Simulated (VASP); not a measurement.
# Ta8HN8 (a cell with a defect) in VASP: single point with PBE

Aim: the single point of Ta8HN8 (a cell with a defect) with PBE.

All numbers are computed with VASP 6.6.1; they aren't measurements. Logs are shortened: lines on timing, memory, paths and dates and some standing lists are left out, and cuts for length are marked.

## 1. The cell of the first run

The cell holds a defect, 17 atoms: a = 6.247 Å, b = 6.247 Å, c = 6.247 Å, α = 60.00°, β = 60.00°, γ = 60.00°.

## 2. Single point, PBE

Input file INCAR:

```
PREC = Accurate
ENCUT = 520
EDIFF = 1E-6
ISMEAR = 0
SIGMA = 0.1
LREAL = Auto
LASPH = T
NELM = 80
ALGO = Normal
ISIF = 2
LWAVE = F
LCHARG = T
GGA = PE
LELF = T
LVHAR = T
NBANDS = 78
```

Input file KPOINTS:

```
Automatic mesh
0
Gamma
  5 5 5
```

Input file POSCAR:

```
Ta8HN8
1.0
    0.0000000000      4.4172695543     -4.4172695543
    4.4172695543      4.4172695543      0.0000000000
    4.4172695543      0.0000000000     -4.4172695543
Ta N H
8 8 1
Direct
    0.2501598525      0.7500894974      0.2501485333
    0.2501351766      0.2158886815      0.2501342711
    0.7158950707      0.7501030805      0.2501523818
    0.7473465134      0.2472986959      0.2243159463
    0.2501664176      0.7500953834      0.7158916750
    0.2243147012      0.2473067325      0.7473364393
    0.7473115370      0.7243459926      0.7473140272
    0.7473382503      0.2472911120      0.7473310060
   -0.0337081535     -0.0000061124      0.5000007296
    0.0033904429      0.5033884558      0.4561180782
    0.5000018615      0.0000208273      0.4999993713
    0.5000272166      0.4662169638      0.5000201986
    0.0034052710     -0.0439144584      1.0033981276
    0.0033887450      0.5033978508      1.0033859029
    0.4999982394      0.0000061124      0.9662808546
    0.4561227191      0.5033792873      1.0033940527
    0.8665684656      0.3665770178      0.8665664282
```

Potentials or basis: VASP PAW PBE potentials, release 64 (Ta_pv, N, H).

On the command line:

```console
cat potpaw_PBE.64/Ta_pv/POTCAR potpaw_PBE.64/N/POTCAR potpaw_PBE.64/H/POTCAR > POTCAR
mpirun -np 1 vasp_std > vasp.out
```

OUTCAR:

```text
PREC = Accurate
   ENCUT = 520
   EDIFF = 1E-6
   ISMEAR = 0
   LREAL = Auto
   LASPH = T
   NELM = 80
   ISIF = 2
   GGA = PE

 ion  position               nearest neighbor table
   1  0.250  0.750  0.250-  16 2.19  10 2.19  13 2.19  12 2.22  15 2.22   9 2.22   3 2.91   5 2.91
                             2 2.91   6 3.13   4 3.13   7 3.13   7 3.13   4 3.13   6 3.13   2 3.34
   2  0.250  0.216  0.250-  16 2.19  10 2.19  14 2.19  11 2.22  15 2.22   9 2.22   3 2.91   5 2.91
                             1 2.91   4 3.13   8 3.13   6 3.13   6 3.13   8 3.13   4 3.13   1 3.34
   3  0.716  0.750  0.250-  10 2.19  14 2.19  13 2.19  12 2.22  11 2.22  15 2.22   5 2.91   1 2.91
                             2 2.91   7 3.13   8 3.13   4 3.13   4 3.13   8 3.13   7 3.13   2 3.34
   4  0.747  0.247  0.224-  17 1.82  11 2.19  12 2.19   9 2.19  13 2.27  14 2.27  16 2.27   6 2.98
                             8 2.98   7 2.98   1 3.13   2 3.13   3 3.13   3 3.13   2 3.13   1 3.13
   5  0.250  0.750  0.716-  16 2.19  14 2.19  13 2.19  12 2.22  11 2.22   9 2.22   3 2.91   1 2.91
                             2 2.91   7 3.13   8 3.13   6 3.13   6 3.13   8 3.13   7 3.13   2 3.34
   6  0.224  0.247  0.747-  17 1.82  11 2.19  12 2.19  15 2.19  13 2.27  14 2.27  10 2.27   4 2.98
                             8 2.98   7 2.98   1 3.13   5 3.13   2 3.13   2 3.13   5 3.13   1 3.13
   7  0.747  0.724  0.747-  17 1.82  11 2.19   9 2.19  15 2.19  14 2.27  10 2.27  16 2.27   6 2.98
                             4 2.98   8 2.98   5 3.13   3 3.13   1 3.13   1 3.13   3 3.13   5 3.13
   8  0.747  0.247  0.747-  17 1.82  12 2.19  15 2.19   9 2.19  13 2.27  10 2.27  16 2.27   6 2.98
                             4 2.98   7 2.98   5 3.13   2 3.13   3 3.13   2 3.13   3 3.13   5 3.13
   9  0.966  1.000  0.500-   7 2.19   8 2.19   4 2.19   2 2.22   1 2.22   5 2.22
  10  0.003  0.503  0.456-   3 2.19   1 2.19   2 2.19   6 2.27   8 2.27   7 2.27
  11  0.500  0.000  0.500-   4 2.19   7 2.19   6 2.19   2 2.22   5 2.22   3 2.22
  12  0.500  0.466  0.500-   8 2.19   4 2.19   6 2.19   1 2.22   5 2.22   3 2.22
  13  0.003  0.956  0.003-   3 2.19   5 2.19   1 2.19   4 2.27   6 2.27   8 2.27
  14  0.003  0.503  0.003-   3 2.19   5 2.19   2 2.19   6 2.27   4 2.27   7 2.27
  15  0.500  0.000  0.966-   8 2.19   7 2.19   6 2.19   2 2.22   1 2.22   3 2.22
  16  0.456  0.503  0.003-   5 2.19   1 2.19   2 2.19   4 2.27   8 2.27   7 2.27
  17  0.867  0.367  0.867-   6 1.82   4 1.82   8 1.82   7 1.82

  LATTYP: Found a face centered cubic cell.
 ALAT       =     8.8345391086

  Lattice vectors:

 A1 = (   0.0000000000,   4.4172695543,  -4.4172695543)
 A2 = (   4.4172695543,   4.4172695543,   0.0000000000)
 A3 = (   4.4172695543,   0.0000000000,  -4.4172695543)

Analysis of symmetry for initial positions (statically):
=====================================================================
 Subroutine PRICEL returns:
 Original cell was already a primitive cell.

 Routine SETGRP: Setting up the symmetry group for a
 face centered cubic supercell.

 Subroutine GETGRP returns: Found  1 space group operations
 (whereof  1 operations were pure point group operations)
 out of a pool of 48 trial point group operations.

The static configuration has the point symmetry C_1 .

Analysis of symmetry for dynamics (positions and initial velocities):
=====================================================================
 Subroutine PRICEL returns:
 Original cell was already a primitive cell.

 Routine SETGRP: Setting up the symmetry group for a
 face centered cubic supercell.

 Subroutine GETGRP returns: Found  1 space group operations
 (whereof  1 operations were pure point group operations)
 out of a pool of 48 trial point group operations.

The dynamic configuration has the point symmetry C_1 .

 Subroutine INISYM returns: Found  1 space group operations
 (whereof  1 operations are pure point group operations),
 and found     1 'primitive' translations

----------------------------------------------------------------------------------------

                                     Primitive cell

  volume of cell :     172.3819

  direct lattice vectors                    reciprocal lattice vectors
     0.000000000  4.417269554 -4.417269554    -0.113192096  0.113192096 -0.113192096
     4.417269554  4.417269554  0.000000000     0.113192096  0.113192096  0.113192096
     4.417269554  0.000000000 -4.417269554     0.113192096 -0.113192096 -0.113192096

  length of vectors
     6.246962512  6.246962512  6.246962512     0.196054462  0.196054462  0.196054462

  position of ions in fractional coordinates (direct lattice)
     0.250159852  0.750089497  0.250148533
     0.250135177  0.215888681  0.250134271
     0.715895071  0.750103080  0.250152382
     0.747346513  0.247298696  0.224315946
     0.250166418  0.750095383  0.715891675
     0.224314701  0.247306733  0.747336439
[... 9 lines left out ...]
     0.456122719  0.503379287  0.003394053
     0.866568466  0.366577018  0.866566428

  ion indices of the primitive-cell ions
   primitive index   ion index
                 1           1
                 2           2
                 3           3
                 4           4
                 5           5
                 6           6
[... 9 lines left out ...]
                16          16
                17          17

----------------------------------------------------------------------------------------

 KPOINTS: Automatic mesh

Automatic generation of k-mesh.
 Grid dimensions read from file:
 generate k-points for:    5    5    5

 Generating k-lattice:

  Cartesian coordinates                     Fractional coordinates (reciprocal lattice)
    -0.022638419  0.022638419 -0.022638419     0.200000000  0.000000000  0.000000000
     0.022638419  0.022638419  0.022638419     0.000000000  0.200000000  0.000000000
     0.022638419 -0.022638419 -0.022638419     0.000000000  0.000000000  0.200000000

  Length of vectors
     0.039210892  0.039210892  0.039210892

  Shift w.r.t. Gamma in fractional coordinates (k-lattice)
     0.000000000  0.000000000  0.000000000

 Subroutine IBZKPT returns following result:
 ===========================================

 Found     63 irreducible k-points:

 Following reciprocal coordinates:
            Coordinates               Weight
  0.000000  0.000000  0.000000      1.000000
  0.200000  0.000000  0.000000      2.000000
  0.000000  0.200000  0.000000      2.000000
  0.000000  0.000000  0.200000      2.000000
  0.200000  0.200000  0.200000      2.000000
  0.400000  0.000000  0.000000      2.000000
[... 16 lines left out ...]
  0.200000  0.400000  0.400000      2.000000
  0.400000  0.000000  0.200000      2.000000
 [... further k-points ...]
   k-points           NKPTS =     63   k-points in BZ     NKDIM =     63   number of bands    NBANDS=     78
   number of dos      NEDOS =    301   number of ions     NIONS =     17
   total plane-waves  NPLWV = 110592
   dimension x,y,z NGX =    48 NGY =   48 NGZ =   48
   dimension x,y,z NGXF=    96 NGYF=   96 NGZF=   96
   ions per type =               8   8   1
   NGX,Y,Z   is equivalent  to a cutoff of  12.77, 12.77, 12.77 a.u.
   NGXF,Y,Z  is equivalent  to a cutoff of  25.55, 25.55, 25.55 a.u.
 SYSTEM =  unknown system
   PREC   = accura    normal or accurate (medium, high low for compatibility)
   ISTART =      0    job   : 0-new  1-cont  2-samecut
   ICHARG =      2    charge: 1-file 2-atom 10-const
   ISPIN  =      1    spin polarized calculation?
   LNONCOLLINEAR =      F non collinear calculations
   LSORBIT =      F    spin-orbit coupling
   LASPH  =      T    aspherical Exc in radial PAW
   ENCUT  =  520.0 eV  38.22 Ry    6.18 a.u.  11.62 11.62 11.62*2*pi/ulx,y,z
   NELM   =     80;   NELMIN=  2; NELMDL= -5     # of ELM steps
   EDIFF  = 0.1E-05   stopping-criterion for ELM
   LREAL  =      T    real-space projection
   EDIFFG = 0.1E-04   stopping-criterion for IOM
   NSW    =      0    number of steps for IOM
   IBRION =     -1    ionic relax: 0-MD 1-quasi-New 2-CG
   NFREE  =      0    steps in history (QN), initial steepest desc. (CG)
   ISIF   =      2    stress and relaxation
   ISYM   =      2    0-nonsym 1-usesym 2-fastsym
   POTIM  = 0.5000    time-step for ionic-motion
   TEBEG  =    0.0;   TEEND  =   0.0 temperature during run
   PSTRESS=    0.0 pullay stress
   NELECT =     129.0000    total number of electrons
   NUPDOWN=      -1.0000    fix difference up-down
   EMIN   =  10.00;   EMAX   =-10.00  energy-range for DOS
   EFERMI =   0.00;   METHOD = LEGACY
   ISMEAR =     0;   SIGMA  =   0.10  broadening in eV -4-tet -1-fermi 0-gaus
   EFERMI_NEDOS =   21; number of points for ismear=-14 and -15
   IALGO  =     38    algorithm
   IMIX   =      4    mixing-type and parameters
     AMIX     =   0.40;   BMIX     =  1.00
     AMIX_MAG =   1.60;   BMIX_MAG =  1.00
  volume/ion in A,a.u.               =      10.14        68.43
  Fermi-wavevector in a.u.,A,eV,Ry     =   1.486304  2.808706 30.056604  2.209098
  Thomas-Fermi vector in A             =   2.599607
   LORBIT       =      0    0 simple, 1 ext, 2 COOP (PROOUT), +10 PAW based schemes
   GGA     = PE    functional components
   LHFCALC =     F    Hartree Fock is set to
   AEXX    =    0.0000 exact exchange contribution
   IVDW    =     0    specifies the selected vdW correction
   LEPSILON=     F    determine dielectric tensor
   LRPA    =     F    only Hartree local field effects (RPA)
 non-spin polarized calculation
 Gauss-broadening in eV      SIGMA  =   0.10
  energy-cutoff  :      520.00
  volume of cell :      172.38
 maximum number of plane-waves:      4675
   NGX = 23   NGY = 23   NGZ = 23

 number of electron     129.0000008 magnetization

 Free energy of the ion-electron system (eV)
  ---------------------------------------------------
  ext. energy  EPLUGINS =         0.00000000
  ---------------------------------------------------
  free energy    TOTEN  =      -177.07255938 eV

  energy without entropy =     -177.05386346  energy(sigma->0) =     -177.06321142

 E-fermi :   9.2636     XC(G=0): -13.4078

 val. band max:        9.1614137570   @ k =  -0.2000  -0.4000  -0.2000
 cond. band min:       9.3068463494   @ k =   0.4000   0.0000  -0.4000
 fundamental gap:      0.1454325925
 Fermi energy:         9.2636494334

 k-point     1 :       0.0000    0.0000    0.0000
  band No.  band energies     occupation
      1     -27.3828      2.00000
      2     -27.1930      2.00000
      3     -27.1930      2.00000
      4     -27.1929      2.00000
      5     -27.0970      2.00000
      6     -27.0589      2.00000
[... 68 lines left out ...]
     75      11.3258      0.00000
     76      11.3259      0.00000

 k-point     2 :       0.2000    0.0000    0.0000
  band No.  band energies     occupation
      1     -27.3445      2.00000
      2     -27.1573      2.00000
      3     -27.1572      2.00000
      4     -27.1336      2.00000
      5     -27.0669      2.00000
      6     -27.0304      2.00000
[... 68 lines left out ...]
     75      11.4407      0.00000
     76      11.5813      0.00000

 k-point     3 :       0.0000    0.2000    0.0000
  band No.  band energies     occupation
      1     -27.3445      2.00000
      2     -27.1573      2.00000
      3     -27.1573      2.00000
      4     -27.1335      2.00000
      5     -27.0669      2.00000
      6     -27.0304      2.00000
[... 1648 lines left out ...]
     75      11.4744      0.00000
     76      11.5767      0.00000

 k-point    24 :       0.4000    0.0000    0.2000
  band No.  band energies     occupation
      1     -27.2634      2.00000
      2     -27.0754      2.00000
      3     -27.0580      2.00000
      4     -27.0244      2.00000
      5     -27.0017      2.00000
      6     -26.9784      2.00000
[... 68 lines left out ...]
     75      11.4744      0.00000
     76      11.5767      0.00000

 [... further k-points ...]

 [bands above 76 left out]

------------------------ aborting loop because EDIFF is reached ----------------------------------------

  FORCE on cell =-STRESS in cart. coord.  units (eV):
  Direction    XX          YY          ZZ          XY          YZ          ZX
  --------------------------------------------------------------------------------------
  -------------------------------------------------------------------------------------
  Total        6.6303856      6.6317090      6.6279517     -0.0010804      0.0017950      0.0017116
  in kB       61.6251045     61.6374049     61.6024826     -0.0100419      0.0166834      0.0159085
  external PRESSURE =      61.6216640 kB  Pullay stress =       0.0000000 kB

 VOLUME and BASIS-vectors are now :
 -----------------------------------------------------------------------------
  energy-cutoff  :      520.00
  volume of cell :      172.38
      direct lattice vectors                 reciprocal lattice vectors
     0.000000000  4.417269554 -4.417269554    -0.113192096  0.113192096 -0.113192096
     4.417269554  4.417269554  0.000000000     0.113192096  0.113192096  0.113192096
     4.417269554  0.000000000 -4.417269554     0.113192096 -0.113192096 -0.113192096

 POSITION                                       TOTAL-FORCE (eV/Angst)
 -----------------------------------------------------------------------------------
      4.41832      4.41837     -2.21000         0.014481      0.014473     -0.013575
      2.05855      2.05855     -2.20983        -0.015622     -0.015519     -0.015039
      4.41840      6.47571     -4.26729         0.015487     -0.015595      0.016139
      2.08325      4.39362     -4.29210         0.003103     -0.002772     -0.003103
      6.47566      4.41843     -4.26734        -0.015434      0.015387      0.015965
      4.39361      2.08328     -4.29205        -0.002738      0.003139     -0.003108
[... 9 lines left out ...]
      2.23855      4.23838     -2.02981         0.001369     -0.002282      0.001856
      5.44713      5.44714     -7.65572        -0.000101     -0.000194     -0.000290
 -----------------------------------------------------------------------------------
    total drift:                               -0.001039     -0.001487      0.001575

  FREE ENERGIE OF THE ION-ELECTRON SYSTEM (eV)
  ---------------------------------------------------
  free  energy   TOTEN  =      -177.0725593831 eV

  energy  without entropy=     -177.0538634639  energy(sigma->0) =     -177.06321142
```

It took 68 min on 1 thread of Intel Xeon 8259CL, shared host; peak memory 0.67 GiB.

Results:

```yaml
Free_energy: -177.0726 eV
Pressure: 6.2 GPa
Largest_force: 0.027 eV/Å
Band_gap_on_the_k_mesh: zero (an odd number of electrons rules out a gap without spin polarisation)
```

Forces on the atoms (eV/Å):
```
Ta   0.014  0.014 -0.014
Ta  -0.016 -0.016 -0.015
Ta   0.015 -0.016  0.016
Ta   0.003 -0.003 -0.003
Ta  -0.015  0.015  0.016
Ta  -0.003  0.003 -0.003
Ta   0.003  0.003  0.003
Ta  -0.001 -0.001  0.001
N    0.001  0.000  0.000
N   -0.002  0.001  0.002
N    0.000  0.000  0.000
N    0.000  0.000  0.000
N   -0.002 -0.002 -0.002
N    0.002  0.002 -0.002
N    0.000  0.001  0.000
N    0.001 -0.002  0.002
H    0.000  0.000  0.000
```

Caveat: spin-orbit coupling is left out, which moves the levels of the heavy elements; an odd number of electrons without spin polarisation forces a metal; a magnetic or distorted state may lie lower.

The gap in the log of VASP goes by the Fermi energy; the results here count the filled bands.